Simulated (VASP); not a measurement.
Wanted: the native input for a VASP 6.6.1 run.

* Task: single point
* Functional: PBE
* Potentials or basis: VASP PAW PBE potentials, release 64 (Sn_d, F)
* Cutoff: 520 eV
* k mesh: 8 × 8 × 8
* Occupations: gaussian, width 0.1 eV
* Spin: no spin polarisation
* Dipole correction: no
* Further INCAR settings: ALGO = Normal; EDIFF = 1e-06; NBANDS = 44

The structure of Sn2F lies in POSCAR:

```
Sn2F
1.0
    5.4349629253      0.0000000000      0.0000000000
    0.0000000000      5.4349629253      0.0000000000
    0.0000000000      0.0000000000      5.4349629253
Sn F
4 2
Direct
    0.2500000000      0.2500000000      0.2500000000
    0.2500000000      0.7500000000      0.7500000000
    0.7500000000      0.7500000000      0.2500000000
    0.7500000000      0.2500000000      0.7500000000
    0.0000000000      0.0000000000      0.0000000000
    0.5000000000      0.5000000000      0.5000000000
```

These files were run (other wordings do the same):

INCAR

```
SYSTEM = Sn2F
PREC = Accurate ; ENCUT = 520
EDIFF = 1E-6 ; ISMEAR = 0
SIGMA = 0.1 ; LREAL = .False.
LASPH = .True. ; NELM = 60
ALGO = Normal ; ISIF = 2
LWAVE = .False. ; LCHARG = .True.
GGA = PE ; LELF = .True.
LVHAR = .True. ; NBANDS = 44
```

KPOINTS

```
Automatic mesh
0
Gamma
  8 8 8
  0 0 0
```

Potentials or basis: VASP PAW PBE potentials, release 64 (Sn_d, F).

The run is started by

```sh
$ cat potpaw_PBE.64/Sn_d/POTCAR potpaw_PBE.64/F/POTCAR > POTCAR
$ mpirun -np 1 vasp_std > vasp.out
```

It gave:

- Pressure: -0.1 GPa
- Band gap on the k mesh: zero (bands 35 and 36 overlap by 1.25 eV)

Caveat: spin-orbit coupling is left out, which moves the levels of the heavy elements.

Wall time 98 s on 1 thread of AMD EPYC 9R45 96-Core Processor (Zen 5), on a shared host, peak memory 0.32 GiB.
